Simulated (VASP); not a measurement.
# MgSe in VASP: a series of runs

Aim: see how the results for MgSe move with the level of theory and the settings. Levels: PBE, LDA. Tasks: single point.

All numbers are computed with VASP 6.6.1; they aren't measurements. Logs are shortened: lines on timing, memory, paths and dates and some standing lists are left out, and cuts for length are marked.

## Step 1: The cell of the first run

It takes space group Fm-3m (No. 225, cubic). The conventional cell has a = 5.340 Å, b = 5.340 Å, c = 5.340 Å, α = 90.00°, β = 90.00°, γ = 90.00°. Within 3.5 Å of Se (site symmetry m-3m) lie 6 Mg at 2.67 Å. Mg (site symmetry m-3m) has 6 Se at 2.67 Å within 3.5 Å.

## Step 2: Single point, PBE (19.03 Å³/atom)

INCAR reads:

```
SYSTEM = MgSe
ALGO = Normal
EDIFF = 1E-6
ENCUT = 600
GGA = PE
GGA_COMPAT = .False.
ISIF = 2
ISMEAR = -1
LASPH = .True.
LCHARG = .False.
LREAL = .False.
LWAVE = .False.
NBANDS = 11
NELM = 120
PREC = Accurate
SIGMA = 0.05
```

KPOINTS reads:

```
k-points
0
Gamma
  8 8 8
  0 0 0
```

POSCAR reads:

```
MgSe
1.0
    0.0000000000      2.6698619393      2.6698619393
    2.6698619393      0.0000000000      2.6698619393
    2.6698619393      2.6698619393      0.0000000000
Se Mg
1 1
Direct
    0.5000000000      0.5000000000      0.5000000000
    0.0000000000      0.0000000000      0.0000000000
```

Potentials or basis: VASP PAW PBE potentials, release 64 (Se, Mg).

Command:

```console
$ cat potpaw_PBE.64/Se/POTCAR potpaw_PBE.64/Mg/POTCAR > POTCAR
$ mpirun -np 1 vasp_std > vasp.out
```

OUTCAR:

```text
SYSTEM = MgSe
   EDIFF = 1E-6
   ENCUT = 600
   GGA = PE
   ISIF = 2
   ISMEAR = -1
   LASPH = .True.
   LREAL = .False.
   NELM = 120
   PREC = Accurate

 ion  position               nearest neighbor table
   1  0.500  0.500  0.500-   2 2.67   2 2.67   2 2.67   2 2.67   2 2.67   2 2.67
   2  0.000  0.000  0.000-   1 2.67   1 2.67   1 2.67   1 2.67   1 2.67   1 2.67

  LATTYP: Found a face centered cubic cell.
 ALAT       =     5.3397238786

  Lattice vectors:

 A1 = (   0.0000000000,   2.6698619393,   2.6698619393)
 A2 = (   2.6698619393,   0.0000000000,   2.6698619393)
 A3 = (   2.6698619393,   2.6698619393,   0.0000000000)

Analysis of symmetry for initial positions (statically):
=====================================================================
 Subroutine PRICEL returns:
 Original cell was already a primitive cell.

 Routine SETGRP: Setting up the symmetry group for a
 face centered cubic supercell.

 Subroutine GETGRP returns: Found 48 space group operations
 (whereof 48 operations were pure point group operations)
 out of a pool of 48 trial point group operations.

The static configuration has the point symmetry O_h .

Analysis of symmetry for dynamics (positions and initial velocities):
=====================================================================
 Subroutine PRICEL returns:
 Original cell was already a primitive cell.

 Routine SETGRP: Setting up the symmetry group for a
 face centered cubic supercell.

 Subroutine GETGRP returns: Found 48 space group operations
 (whereof 48 operations were pure point group operations)
 out of a pool of 48 trial point group operations.

The dynamic configuration has the point symmetry O_h .

 Subroutine INISYM returns: Found 48 space group operations
 (whereof 48 operations are pure point group operations),
 and found     1 'primitive' translations

----------------------------------------------------------------------------------------

                                     Primitive cell

  volume of cell :      38.0624

  direct lattice vectors                    reciprocal lattice vectors
     0.000000000  2.669861939  2.669861939    -0.187275601  0.187275601  0.187275601
     2.669861939  0.000000000  2.669861939     0.187275601 -0.187275601  0.187275601
     2.669861939  2.669861939  0.000000000     0.187275601  0.187275601 -0.187275601

  length of vectors
     3.775754964  3.775754964  3.775754964     0.324370856  0.324370856  0.324370856

[... 86 lines left out ...]
   ISIF   =      2    stress and relaxation
   ISYM   =      2    0-nonsym 1-usesym 2-fastsym
   POTIM  = 0.5000    time-step for ionic-motion
   TEBEG  =    0.0;   TEEND  =   0.0 temperature during run
   PSTRESS=    0.0 pullay stress
   NELECT =       8.0000    total number of electrons
   NUPDOWN=      -1.0000    fix difference up-down
   EMIN   =  10.00;   EMAX   =-10.00  energy-range for DOS
   EFERMI =   0.00;   METHOD = LEGACY
   ISMEAR =    -1;   SIGMA  =   0.05  broadening in eV -4-tet -1-fermi 0-gaus
   EFERMI_NEDOS =   21; number of points for ismear=-14 and -15
   IALGO  =     38    algorithm
   IMIX   =      4    mixing-type and parameters
     AMIX     =   0.40;   BMIX     =  1.00
     AMIX_MAG =   1.60;   BMIX_MAG =  1.00
  volume/ion in A,a.u.               =      19.03       128.43
  Fermi-wavevector in a.u.,A,eV,Ry     =   0.973358  1.839380 12.890516  0.947426
  Thomas-Fermi vector in A             =   2.103731
   LORBIT       =      0    0 simple, 1 ext, 2 COOP (PROOUT), +10 PAW based schemes
   GGA     = PE    functional components
   LHFCALC =     F    Hartree Fock is set to
   AEXX    =    0.0000 exact exchange contribution
   IVDW    =     0    specifies the selected vdW correction
   LEPSILON=     F    determine dielectric tensor
   LRPA    =     F    only Hartree local field effects (RPA)
 non-spin polarized calculation
  energy-cutoff  :      600.00
  volume of cell :       38.06
 maximum number of plane-waves:      1287
   NGX = 15   NGY = 15   NGZ = 15

 number of electron       7.9999999 magnetization

 Free energy of the ion-electron system (eV)
  ---------------------------------------------------
  ext. energy  EPLUGINS =         0.00000000
  ---------------------------------------------------
  free energy    TOTEN  =        -7.41983543 eV

  energy without entropy =       -7.41983543  energy(sigma->0) =       -7.41983543

 E-fermi :   4.7156     XC(G=0):  -9.7427

 val. band max:        3.7712352247   @ k =   0.0000   0.0000   0.0000
 cond. band min:       5.6763884198   @ k =   0.5000   0.5000   0.0000
 fundamental gap:      1.9051531951
 Fermi energy:         4.7156127129

 k-point     1 :       0.0000    0.0000    0.0000
  band No.  band energies     occupation
      1      -9.5352      2.00000
      2       3.7712      2.00000
      3       3.7712      2.00000
      4       3.7712      2.00000
      5       6.8056      0.00000
      6      11.1519      0.00000
      7      11.1519      0.00000
      8      11.1519      0.00000
      9      13.8493      0.00000
     10      13.8493      0.00000
     11      14.8146      0.00000
[... 309 lines left out ...]
 k-point    24 :      -0.3750    0.2500    0.1250
  band No.  band energies     occupation
      1      -8.0639      2.00000
      2      -0.9890      2.00000
      3       1.3378      2.00000
      4       2.4293      2.00000
      5       8.6554      0.00000
      6       9.3159      0.00000
      7      11.7488      0.00000
      8      13.1445      0.00000
      9      15.0874      0.00000
     10      15.9906      0.00000
     11      18.2109      0.00000

 [... further k-points ...]

------------------------ aborting loop because EDIFF is reached ----------------------------------------

  FORCE on cell =-STRESS in cart. coord.  units (eV):
  Direction    XX          YY          ZZ          XY          YZ          ZX
  --------------------------------------------------------------------------------------
  -------------------------------------------------------------------------------------
  Total        1.6014723      1.6014723      1.6014723      0.0000000     -0.0000000      0.0000000
  in kB       67.4114418     67.4114418     67.4114418      0.0000000     -0.0000000      0.0000000
  external PRESSURE =      67.4114418 kB  Pullay stress =       0.0000000 kB

 VOLUME and BASIS-vectors are now :
 -----------------------------------------------------------------------------
  energy-cutoff  :      600.00
  volume of cell :       38.06
      direct lattice vectors                 reciprocal lattice vectors
     0.000000000  2.669861939  2.669861939    -0.187275601  0.187275601  0.187275601
     2.669861939  0.000000000  2.669861939     0.187275601 -0.187275601  0.187275601
     2.669861939  2.669861939  0.000000000     0.187275601  0.187275601 -0.187275601

 POSITION                                       TOTAL-FORCE (eV/Angst)
 -----------------------------------------------------------------------------------
      2.66986      2.66986      2.66986         0.000000      0.000000     -0.000000
      0.00000      0.00000      0.00000        -0.000000     -0.000000      0.000000
 -----------------------------------------------------------------------------------
    total drift:                               -0.000000     -0.000000      0.000000

  FREE ENERGIE OF THE ION-ELECTRON SYSTEM (eV)
  ---------------------------------------------------
  free  energy   TOTEN  =        -7.4198354309 eV

  energy  without entropy=       -7.4198354307  energy(sigma->0) =       -7.41983543
```

OSZICAR:

```text
N       E                     dE             d eps       ncg     rms          rms(c)
DAV:   1     0.258187220171E+02    0.25819E+02   -0.38109E+03   670   0.665E+02
DAV:   2    -0.597067939688E+01   -0.31789E+02   -0.29647E+02   803   0.100E+02
DAV:   3    -0.768929447727E+01   -0.17186E+01   -0.17141E+01   807   0.245E+01
DAV:   4    -0.769758726076E+01   -0.82928E-02   -0.82924E-02   710   0.205E+00
DAV:   5    -0.769763131105E+01   -0.44050E-04   -0.44050E-04   779   0.153E-01    0.310E+00
DAV:   6    -0.746040644090E+01    0.23722E+00   -0.39424E-01   695   0.243E+00    0.200E+00
DAV:   7    -0.741995931388E+01    0.40447E-01   -0.19676E-01   734   0.184E+00    0.971E-01
DAV:   8    -0.741989873736E+01    0.60577E-04   -0.85791E-03   683   0.499E-01    0.251E-01
DAV:   9    -0.741982591629E+01    0.72821E-04   -0.23246E-04   716   0.855E-02    0.108E-01
DAV:  10    -0.741983793923E+01   -0.12023E-04   -0.96386E-05   704   0.442E-02    0.218E-02
DAV:  11    -0.741983524004E+01    0.26992E-05   -0.16599E-05   737   0.166E-02    0.491E-03
DAV:  12    -0.741983543093E+01   -0.19089E-06   -0.53710E-07   370   0.448E-03
   1 F= -.74198354E+01 E0= -.74198354E+01  d E =-.212237E-09
```

stdout:

```text
POSCAR found type information on POSCAR SeMg
 POSCAR found :  2 types and       2 ions
 scaLAPACK will be used
 LDA part: xc-table for (Slater+PW92), standard interpolation
 POSCAR, INCAR and KPOINTS ok, starting setup
 FFT: planning ... GRIDC
 FFT: planning ... GRID_SOFT
 FFT: planning ... GRID
 WAVECAR not read
 entering main loop
```

It took 11 s on 1 thread of AMD EPYC 7R13 (Zen 3), shared host; peak memory 0.14 GiB.

What came out:

- Free energy: -7.4198 eV
- Pressure: 6.7 GPa
- Band gap on the k mesh: 1.91 eV (least direct gap 3.03 eV)

Caveat: the cell stands under pressure.

## Step 3: Single point, LDA

This run uses another cell than the first one, of 20.25 Å³/atom.

INCAR reads:

```
SYSTEM = MgSe
PREC     = Accurate       ! precision mode
ENCUT    = 600            ! plane-wave cutoff, eV
EDIFF    = 1E-6           ! SCF threshold, eV
ISMEAR   = -1             ! smearing method
SIGMA    = 0.05           ! smearing width, eV
LREAL    = .FALSE.        ! projectors in reciprocal space
LASPH    = .TRUE.         ! aspherical terms in the spheres
NELM     = 120            ! most SCF steps
ALGO     = Normal         ! electronic algorithm
ISIF     = 2              ! what is computed and relaxed
LWAVE    = .FALSE.        ! write WAVECAR
LCHARG   = .FALSE.        ! write CHGCAR
NBANDS   = 11             ! bands
GGA_COMPAT= .FALSE.
```

KPOINTS reads:

```
regular mesh
0
G
  5 5 5
  0 0 0
```

POSCAR reads:

```
MgSe
1.0
    0.0000000000      2.7255000000      2.7255000000
    2.7255000000      0.0000000000      2.7255000000
    2.7255000000      2.7255000000      0.0000000000
Se Mg
1 1
Direct
    0.4869070000      0.5045460000      0.4975680000
    0.0032170000     -0.0091710000     -0.0084890000
```

Potentials or basis: VASP PAW LDA potentials, release 64 (Se, Mg).

Command:

```console
$ cat potpaw_LDA.64/Se/POTCAR potpaw_LDA.64/Mg/POTCAR > POTCAR
$ mpirun -np 1 vasp_std > vasp.out
```

It took 20 s on 1 thread of Intel Xeon Platinum 8375C at 2.90GHz (Ice Lake), shared host; peak memory 0.17 GiB.

Results (log left out):

```
Free energy            : -8.5662 eV
Pressure               : -2.2 GPa
Largest force          : 0.132 eV/Å
Band gap on the k mesh : 2.05 eV (least direct gap 2.39 eV)
```

Forces in eV/Å, atoms in the order of the input:
```
Se  -0.117  0.059  0.015
Mg   0.117 -0.059 -0.015
```

Stress tensor (GPa, compression positive):
```
-2.06  0.01  0.00
 0.01 -2.26  0.00
 0.00  0.00 -2.33
```

Levels at points of the mesh, in eV from the valence-band top:
| k point | band 1 | band 2 | band 3 | band 4 | band 5 | band 6 | band 7 | band 8 |
| --- | --- | --- | --- | --- | --- | --- | --- | --- |
| (0.00, 0.00, 0.00) | -12.97 | -0.01 | 0.00 | 0.00 | 2.39 | 7.35 | 7.35 | 7.35 |

Caveat: an odd mesh through Γ misses points on the zone boundary, where band edges can lie.

## Step 4: Single point, LDA

This run uses another cell than the first one, of 20.25 Å³/atom.

INCAR reads:

```
SYSTEM = MgSe
  PREC = Accurate
  ENCUT = 600
  EDIFF = 1E-6
  ISMEAR = -1
  SIGMA = 0.05
  LREAL = .FALSE.
  LASPH = .TRUE.
  NELM = 120
  ALGO = Normal
  ISIF = 2
  LWAVE = .FALSE.
  LCHARG = .TRUE.
  GGA = CA
  LELF = .TRUE.
  LVHAR = .TRUE.
  NBANDS = 11
  GGA_COMPAT = .FALSE.
```

KPOINTS is that of step 3.

POSCAR is that of step 3.

Command:

```console
$ cat potpaw_LDA.64/Se/POTCAR potpaw_LDA.64/Mg/POTCAR > POTCAR
$ mpirun -np 1 vasp_std > vasp.out
```

It took 20 s on 1 thread of Intel Xeon Platinum 8375C at 2.90GHz (Ice Lake), shared host; peak memory 0.18 GiB.

Results (log left out):

```
Free energy            : -8.5662 eV
Pressure               : -2.2 GPa
Largest force          : 0.132 eV/Å
Band gap on the k mesh : 2.05 eV (least direct gap 2.39 eV)
```

Forces on the atoms (eV/Å):
```
Se  -0.117  0.059  0.015
Mg   0.117 -0.059 -0.015
```

Stress tensor (GPa, compression positive):
```
-2.06  0.01  0.00
 0.01 -2.26  0.00
 0.00  0.00 -2.33
```

Levels at points of the mesh, in eV from the valence-band top:
```csv
k point,band 1,band 2,band 3,band 4,band 5,band 6,band 7,band 8
"(0.00, 0.00, 0.00)",-12.97,-0.01,0.00,0.00,2.39,7.35,7.35,7.35
```

Caveat: an odd mesh through Γ misses points on the zone boundary, where band edges can lie.
